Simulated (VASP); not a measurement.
GaAgI3:

```
CELL_PARAMETERS angstrom
5.30802 0.00000 0.00000
-2.65401 4.59688 0.00000
0.00000 0.00000 6.63271
ATOMIC_POSITIONS crystal
Ga 0.00000 0.00000 0.50000
Ag 0.33333 0.66667 0.00000
I 0.66667 0.33333 0.74495
I 0.66667 0.33333 0.25505
I 0.33333 0.66667 0.50000
```

The cell was generated, and may not be a known phase.

* Program: VASP 6.6.1
* Task: relaxation of cell and atoms
* Functional: PBE
* Potentials or basis: VASP PAW PBE potentials, release 64 (Ga_d, Ag, I)
* Cutoff: 500 eV
* k mesh: 3 × 3 × 2
* Occupations: gaussian, width 0.15 eV
* Spin: no spin polarisation

At the start: pressure 3.1 GPa; volume 32.37 Å³/atom.

Task: Where does the relaxation end?

Result: Over 9 steps the energy falls by 168.5 meV/atom and the volume is 38.54 Å³/atom (+19.1 %); space group P-6m2 (No. 187, to 0.1 Å) before and after.

Step by step:
| step | energy change (eV) | largest force (eV/Å) | pressure (GPa) | volume (Å³) |
| --- | --- | --- | --- | --- |
| 1 | 0.0000 | 1.1394 | 3.12 | 161.84 |
| 2 | -0.5515 | 0.4132 | 0.65 | 176.78 |
| 3 | -0.6760 | 1.2465 | -0.86 | 203.42 |
| 4 | -0.7417 | 0.5325 | -0.63 | 193.57 |
| 5 | -0.8184 | 0.5566 | 0.00 | 190.94 |
| 6 | -0.8251 | 0.5299 | 0.32 | 189.92 |
| 7 | -0.8400 | 0.1878 | 0.14 | 191.81 |
| 8 | -0.8418 | 0.0101 | 0.17 | 191.33 |
| 9 | -0.8427 | 0.0101 | -0.04 | 192.68 |

Final structure:
```cif
data_structure
_symmetry_space_group_name_H-M 'P 1'
_symmetry_Int_Tables_number 1
_cell_length_a 6.0116
_cell_length_b 6.0116
_cell_length_c 6.1565
_cell_angle_alpha 90.000
_cell_angle_beta 90.000
_cell_angle_gamma 120.000
_cell_volume 192.68
loop_
_atom_site_label
_atom_site_type_symbol
_atom_site_fract_x
_atom_site_fract_y
_atom_site_fract_z
_atom_site_occupancy
Ga1 Ga 0.00000 0.00000 0.50000 1
Ag1 Ag 0.33333 0.66667 0.00000 1
I1 I 0.66667 0.33333 0.75271 1
I2 I 0.66667 0.33333 0.24729 1
I3 I 0.33333 0.66667 0.50000 1
```

Caveat: the k points lie up to 0.51 Å⁻¹ apart in the final cell, too coarse for converged energies and pressures of a metal; the volume moved by over 15 % at a fixed basis, so the end points are rough; an odd number of electrons without spin polarisation forces a metal; a magnetic or distorted state may lie lower.

The PBE cell relaxation behind this (5 atoms in its input) took 4 min of wall time on one MPI rank of Intel Xeon (Emerald Rapids). Launch command: `mpirun -np 1 vasp_std > vasp.out`. The host was shared with other jobs.
